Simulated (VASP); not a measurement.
A run of VASP 6.6.1:

INCAR

```
PREC = Accurate
ENCUT = 600
EDIFF = 1E-6
ISMEAR = 0
SIGMA = 0.1
LREAL = False
LASPH = True
NELM = 80
ALGO = Normal
ISIF = 3
LWAVE = False
LCHARG = False
GGA = PE
IBRION = 2
NSW = 100
EDIFFG = -0.01
```

KPOINTS

```
regular mesh
0
Gamma
  12 12 12
```

Contents of POSCAR:

```
ZnH5
1.0
   -3.3257014543      3.3257014543      2.0409431321
    3.3257014543     -3.3257014543      2.0409431321
    3.3257014543      3.3257014543     -2.0409431321
Zn H
1 5
Direct
    0.5000000000      0.5000000000      0.0000000000
    0.0000000000      0.5558151802      0.5558151802
    0.0000000000      0.4441848198      0.4441848198
    0.4441848198      0.0000000000      0.4441848198
    0.5558151802      0.0000000000      0.5558151802
    0.0000000000      0.0000000000      0.0000000000
```

Potentials or basis: VASP PAW PBE potentials, release 64 (Zn, H).

The run is started by

```bash
$ cat potpaw_PBE.64/Zn/POTCAR potpaw_PBE.64/H/POTCAR > POTCAR
$ mpirun -np 1 vasp_std > vasp.out
```

Hardware: 1 thread of Intel Xeon 8259CL, on a shared host.

How long does it take, and how much memory?

It took 15 min on 1 thread of Intel Xeon 8259CL, with other jobs on the host, peak memory 0.43 GiB. Counts: scf iterations 33, k points 163, ion steps 5.
